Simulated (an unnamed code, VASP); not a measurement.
Al13Pt6: VASP beside the unnamed code

```
CELL_PARAMETERS angstrom
0.00000 -8.91961 -2.97320
2.97320 0.00000 8.91961
-8.91961 2.97320 0.00000
ATOMIC_POSITIONS crystal
Al 0.48173 0.32692 0.99719
Al 0.72430 0.42292 0.66340
Al 0.14754 0.29214 0.17767
Al 0.78150 0.09176 0.85897
Al 0.59919 0.64942 0.38022
Al 0.17151 0.55159 0.02347
Al 0.56075 0.00070 0.16779
Al 0.01993 0.17133 0.55188
Al 0.39515 0.63196 0.70815
Al 0.95479 0.51023 0.32256
Al 0.33878 0.95650 0.48106
Al 0.84744 0.77234 0.08434
Al 0.11097 0.87538 0.79175
Al 0.06466 0.52362 0.67949
Al 0.28541 0.61469 0.37067
Al 0.82622 0.44405 0.98658
Al 0.36443 0.28846 0.54128
Al 0.24696 0.96596 0.15824
Al 0.73518 0.74001 0.74671
Al 0.12186 0.19247 0.87506
Al 0.69861 0.32325 0.36079
Al 0.99872 0.84305 0.45412
Al 0.50738 0.65888 0.05741
Al 0.89137 0.10516 0.21590
Al 0.45100 0.98342 0.83031
Al 0.67465 0.06380 0.51500
Pt 0.58706 0.51183 0.84081
Pt 0.13733 0.38475 0.45071
Pt 0.70883 0.23064 0.08775
Pt 0.53768 0.84477 0.60775
Pt 0.08898 0.72058 0.22647
Pt 0.42308 0.30769 0.26923
Pt 0.92308 0.30769 0.76923
Pt 0.30847 0.77061 0.93071
Pt 0.85921 0.62760 0.55005
Pt 0.25909 0.10355 0.69765
Pt 0.75718 0.89481 0.31199
Pt 0.98695 0.98779 0.98841
```

Change from the starting cell: atom 32 (Pt) set half-way to the vacancy, atoms relaxed in the symmetry of that start.

Alike in both runs: functional PBE; k mesh 3 × 3 × 3; occupations gaussian, width 0.1 eV; no spin polarisation.

The unnamed code relaxed the structure, and its values are those at the end. VASP's run is a single point on that final structure, the one shown.

|  | VASP | unnamed code |
| --- | --- | --- |
| version | VASP 6.6.1 | unnamed code |
| potentials or method | VASP PAW PBE potentials, release 64 (Al, Pt) | scalar-relativistic, plane waves, PAW |
| plane-wave cutoff (eV) | 520 | 420 |
| valence electrons in the cell | 198 | 294 |

VASP gave:

| Item | Value |
| --- | --- |
| gap on the k mesh at the Fermi level (eV) | none |
| pressure (GPa) | -2.1 |
| rms of the force components (eV/Å) | 0.005 |

Estimate the unnamed code's values.

gap on the k mesh at the Fermi level (eV): none; pressure (GPa): -2.0; rms of the force components (eV/Å): 0.005.

A gap of «none» marks a metal or a gap that the smearing closes. VASP's potentials hold 198 valence electrons a cell and the unnamed code's 294, so a difference there can come from the potentials and not from the codes. The unnamed code's warnings: stress scf threshold loose.

Neither program's run includes spin-orbit coupling.

How long it took:

- unnamed code: 6.4 min of wall time on 4 threads of an Intel Xeon at 2.3 GHz, started by `dft run input.yaml --threads 4 --pin off --max-ram 2560MiB --backend cpu --events-out ev --progress --plain --runs-dir out`.

Each run was timed once on a shared host, so it is rough. The unnamed code's time covers its whole relaxation, of 13 steps. The unnamed code was a development build.
